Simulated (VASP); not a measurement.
# MgO (P6_3/mmc) in VASP: single point with r2SCAN

Aim: the single point of MgO with r2SCAN.

Program: VASP 6.6.1. These are calculated values, not measurements. Logs are shortened: lines on timing, memory, paths and dates and some standing lists are left out, and cuts for length are marked.

**1. The cell of the first run**

It takes space group P6_3/mmc (No. 194, hexagonal). The conventional cell has a = 3.486 Å, b = 3.486 Å, c = 4.178 Å, α = 90.00°, β = 90.00°, γ = 120.00°. Mg (site symmetry -6m2) has 5 O at 2.01 to 2.09 Å within 2.7 Å. O (site symmetry -6m2) has 5 Mg at 2.01 to 2.09 Å within 2.7 Å.

**2. Single point, r2SCAN**

The input, POSCAR:

```
MgO
1.0
    3.4863780000      0.0000000000      0.0000000000
   -1.7431890000      3.0192919152      0.0000000000
    0.0000000000      0.0000000000      4.1780410000
Mg O
2 2
Direct
    0.6666670000      0.3333330000      0.7500000000
    0.3333330000      0.6666670000      0.2500000000
    0.6666670000      0.3333330000      0.2500000000
    0.3333330000      0.6666670000      0.7500000000
```

The input, INCAR.step1:

```
ALGO = Normal ; EDIFF = 1E-5
ENCUT = 660 ; GGA = PE
GGA_COMPAT = False ; ISMEAR = 0
LASPH = True ; LCHARG = False
LREAL = False ; LWAVE = True
NBANDS = 16 ; NELM = 120
PREC = Accurate ; SIGMA = 0.01
```

The input, INCAR.step2:

```
ALGO = Normal ; EDIFF = 1E-6
ENCUT = 660 ; GGA_COMPAT = False
ISIF = 2 ; ISMEAR = 0
ISTART = 1 ; LASPH = True
LCHARG = False ; LMIXTAU = True
LREAL = False ; LWAVE = False
METAGGA = R2SCAN ; NBANDS = 16
NELM = 120 ; PREC = Accurate
SIGMA = 0.01
```

The input, KPOINTS:

```
k-points
0
Gamma
  6 6 5
```

Potentials or basis: VASP PAW PBE potentials, release 64 (Mg, O).

Launch:

```console
cat potpaw_PBE.64/Mg/POTCAR potpaw_PBE.64/O/POTCAR > POTCAR
cp INCAR.step1 INCAR
mpirun -np 1 vasp_std > vasp.out
cp INCAR.step2 INCAR
mpirun -np 1 vasp_std > vasp.out
```

OUTCAR:

```text
EDIFF = 1E-6
   ENCUT = 660
   ISIF = 2
   ISMEAR = 0
   ISTART = 1
   LASPH = True
   LREAL = False
   METAGGA = R2SCAN
   NELM = 120
   PREC = Accurate

 ion  position               nearest neighbor table
   1  0.667  0.333  0.750-   4 2.01   4 2.01   4 2.01   3 2.09   3 2.09   2 2.90   2 2.90   2 2.90
                             2 2.90   2 2.90   2 2.90
   2  0.333  0.667  0.250-   3 2.01   3 2.01   3 2.01   4 2.09   4 2.09   1 2.90   1 2.90   1 2.90
                             1 2.90   1 2.90   1 2.90
   3  0.667  0.333  0.250-   2 2.01   2 2.01   2 2.01   1 2.09   1 2.09
   4  0.333  0.667  0.750-   1 2.01   1 2.01   1 2.01   2 2.09   2 2.09

  LATTYP: Found a hexagonal cell.
 ALAT       =     3.4863780000
 C/A-ratio  =     1.1983901344

  Lattice vectors:

 A1 = (   3.4863780000,   0.0000000000,   0.0000000000)
 A2 = (  -1.7431890000,   3.0192919152,   0.0000000000)
 A3 = (   0.0000000000,   0.0000000000,   4.1780410000)

Analysis of symmetry for initial positions (statically):
=====================================================================
 Subroutine PRICEL returns:
 Original cell was already a primitive cell.

 Routine SETGRP: Setting up the symmetry group for a
 hexagonal supercell.

 Subroutine GETGRP returns: Found 24 space group operations
 (whereof 12 operations were pure point group operations)
 out of a pool of 24 trial point group operations.

The static configuration has the point symmetry D_3d.
 The point group associated with its full space group is D_6h.

Analysis of symmetry for dynamics (positions and initial velocities):
=====================================================================
 Subroutine PRICEL returns:
 Original cell was already a primitive cell.

 Routine SETGRP: Setting up the symmetry group for a
 hexagonal supercell.

 Subroutine GETGRP returns: Found 24 space group operations
 (whereof 12 operations were pure point group operations)
 out of a pool of 24 trial point group operations.

The dynamic configuration has the point symmetry D_3d.
 The point group associated with its full space group is D_6h.

 Subroutine INISYM returns: Found 24 space group operations
 (whereof 12 operations are pure point group operations),
 and found     1 'primitive' translations

----------------------------------------------------------------------------------------

[... 93 lines left out ...]
   LREAL  =      F    real-space projection
   EDIFFG = 0.1E-04   stopping-criterion for IOM
   NSW    =      0    number of steps for IOM
   IBRION =     -1    ionic relax: 0-MD 1-quasi-New 2-CG
   NFREE  =      0    steps in history (QN), initial steepest desc. (CG)
   ISIF   =      2    stress and relaxation
   ISYM   =      2    0-nonsym 1-usesym 2-fastsym
   POTIM  = 0.5000    time-step for ionic-motion
   TEBEG  =    0.0;   TEEND  =   0.0 temperature during run
   PSTRESS=    0.0 pullay stress
   NELECT =      16.0000    total number of electrons
   NUPDOWN=      -1.0000    fix difference up-down
   EMIN   =  10.00;   EMAX   =-10.00  energy-range for DOS
   EFERMI =   0.00;   METHOD = LEGACY
   ISMEAR =     0;   SIGMA  =   0.01  broadening in eV -4-tet -1-fermi 0-gaus
   EFERMI_NEDOS =   21; number of points for ismear=-14 and -15
   IALGO  =     38    algorithm
   IMIX   =      4    mixing-type and parameters
     AMIX     =   0.40;   BMIX     =  1.00
     AMIX_MAG =   1.60;   BMIX_MAG =  1.00
  volume/ion in A,a.u.               =      10.99        74.20
  Fermi-wavevector in a.u.,A,eV,Ry     =   1.168685  2.208494 18.583166  1.365824
  Thomas-Fermi vector in A             =   2.305168
   LORBIT       =      0    0 simple, 1 ext, 2 COOP (PROOUT), +10 PAW based schemes
   METAGGA = R2SCAN    functional components
   LHFCALC =     F    Hartree Fock is set to
   AEXX    =    0.0000 exact exchange contribution
   IVDW    =     0    specifies the selected vdW correction
   LEPSILON=     F    determine dielectric tensor
   LRPA    =     F    only Hartree local field effects (RPA)
 non-spin polarized calculation
 Gauss-broadening in eV      SIGMA  =   0.01
  energy-cutoff  :      660.00
  volume of cell :       43.98
 maximum number of plane-waves:      1715
 NGX is ok and might be reduce to    30

 number of electron      16.0000004 magnetization

 Free energy of the ion-electron system (eV)
  ---------------------------------------------------
  ext. energy  EPLUGINS =         0.00000000
  ---------------------------------------------------
  free energy    TOTEN  =       -32.08237527 eV

  energy without entropy =      -32.08237527  energy(sigma->0) =      -32.08237527

 E-fermi :   1.7339     XC(G=0): -10.5615

 val. band max:        1.5897535222   @ k =   0.0000   0.0000   0.0000
 cond. band min:       5.6783515354   @ k =   0.0000   0.0000   0.0000
 fundamental gap:      4.0885980132
 Fermi energy:         1.7339133255

 k-point     1 :       0.0000    0.0000    0.0000
  band No.  band energies     occupation
      1     -16.2996      2.00000
      2     -14.9321      2.00000
      3      -2.0835      2.00000
      4      -0.1776      2.00000
      5      -0.1776      2.00000
      6       0.7595      2.00000
[... 376 lines left out ...]
      3      -1.9351      2.00000
      4      -1.9351      2.00000
      5      -1.2985      2.00000
      6      -0.4749      2.00000
[... 8 lines left out ...]
     15      18.9478      0.00000
     16      20.8223      0.00000

------------------------ aborting loop because EDIFF is reached ----------------------------------------

  FORCE on cell =-STRESS in cart. coord.  units (eV):
  Direction    XX          YY          ZZ          XY          YZ          ZX
  --------------------------------------------------------------------------------------
  -------------------------------------------------------------------------------------
  Total       -0.2709386     -0.2709386     -0.2192533      0.0000000     -0.0000000      0.0000000
  in kB       -9.8702720     -9.8702720     -7.9873833      0.0000000     -0.0000000      0.0000000
  external PRESSURE =      -9.2426424 kB  Pullay stress =       0.0000000 kB

 VOLUME and BASIS-vectors are now :
 -----------------------------------------------------------------------------
  energy-cutoff  :      660.00
  volume of cell :       43.98
      direct lattice vectors                 reciprocal lattice vectors
     3.486378000  0.000000000  0.000000000     0.286830631  0.165601742  0.000000000
    -1.743189000  3.019291915  0.000000000     0.000000000  0.331203483  0.000000000
     0.000000000  0.000000000  4.178041000     0.000000000  0.000000000  0.239346622

 POSITION                                       TOTAL-FORCE (eV/Angst)
 -----------------------------------------------------------------------------------
      1.74319      1.00643      3.13353        -0.000000      0.000000      0.000000
     -0.00000      2.01286      1.04451         0.000000     -0.000000      0.000000
      1.74319      1.00643      1.04451         0.000000      0.000000      0.000000
     -0.00000      2.01286      3.13353         0.000000      0.000000      0.000000
 -----------------------------------------------------------------------------------
    total drift:                               -0.001517      0.000876     -0.000371

  FREE ENERGIE OF THE ION-ELECTRON SYSTEM (eV)
  ---------------------------------------------------
  free  energy   TOTEN  =       -32.0823752704 eV

  energy  without entropy=      -32.0823752704  energy(sigma->0) =      -32.08237527
```

OUTCAR.step1:

```text
EDIFF = 1E-5
   ENCUT = 660
   GGA = PE
   ISMEAR = 0
[... 627 lines left out ...]
      1.74319      1.00643      3.13353        -0.000000      0.000000      0.000000
     -0.00000      2.01286      1.04451         0.000000      0.000000      0.000000
      1.74319      1.00643      1.04451        -0.000000      0.000000      0.000000
     -0.00000      2.01286      3.13353         0.000000     -0.000000      0.000000
 -----------------------------------------------------------------------------------
    total drift:                               -0.001520      0.000878     -0.000373

  FREE ENERGIE OF THE ION-ELECTRON SYSTEM (eV)
  ---------------------------------------------------
  free  energy   TOTEN  =       -23.6686879110 eV

  energy  without entropy=      -23.6686879110  energy(sigma->0) =      -23.66868791
```

OSZICAR.step1:

```text
N       E                     dE             d eps       ncg     rms          rms(c)
DAV:   1     0.767495853181E+02    0.76750E+02   -0.85549E+03   672   0.107E+03
DAV:   2    -0.227183688637E+02   -0.99468E+02   -0.88778E+02   880   0.213E+02
DAV:   3    -0.276538607765E+02   -0.49355E+01   -0.49149E+01   792   0.501E+01
DAV:   4    -0.276753450845E+02   -0.21484E-01   -0.21484E-01   760   0.376E+00
DAV:   5    -0.276754500518E+02   -0.10497E-03   -0.10497E-03   800   0.257E-01    0.112E+01
DAV:   6    -0.237356228326E+02    0.39398E+01   -0.10331E+01   696   0.250E+01    0.355E+00
DAV:   7    -0.236869208143E+02    0.48702E-01   -0.14821E-01   696   0.314E+00    0.213E+00
DAV:   8    -0.236705511366E+02    0.16370E-01   -0.95653E-02   688   0.334E+00    0.522E-01
DAV:   9    -0.236677894829E+02    0.27617E-02   -0.68298E-03   848   0.747E-01    0.115E-01
DAV:  10    -0.236686702656E+02   -0.88078E-03   -0.87008E-04   680   0.207E-01    0.349E-02
DAV:  11    -0.236686890109E+02   -0.18745E-04   -0.24495E-05   760   0.383E-02    0.208E-02
DAV:  12    -0.236686879110E+02    0.10999E-05   -0.93943E-06   544   0.255E-02
   1 F= -.23668688E+02 E0= -.23668688E+02  d E =-.190915E-28
```

It took 3.3 min on 1 thread of Intel Xeon 8259CL, shared host; peak memory 0.19 GiB.

Results:

```
Free energy            : -32.0824 eV
Pressure               : -0.9 GPa
Band gap on the k mesh : 4.09 eV
```

Levels at points of the mesh, in eV from the valence-band top:
| k point | band 4 | band 5 | band 6 | band 7 | band 8 | band 9 | band 10 | band 11 | band 12 | band 13 |
| --- | --- | --- | --- | --- | --- | --- | --- | --- | --- | --- |
| (0.00, 0.00, 0.00) | -1.77 | -1.77 | -0.83 | -0.83 | 0.00 | 4.09 | 10.40 | 13.20 | 13.46 | 13.46 |
| (0.50, 0.00, 0.00) | -2.39 | -2.38 | -1.96 | -1.30 | -0.53 | 7.66 | 10.02 | 10.65 | 13.28 | 13.95 |

Caveat: the PAW data sets were made with another functional, which shifts forces and pressure a little.
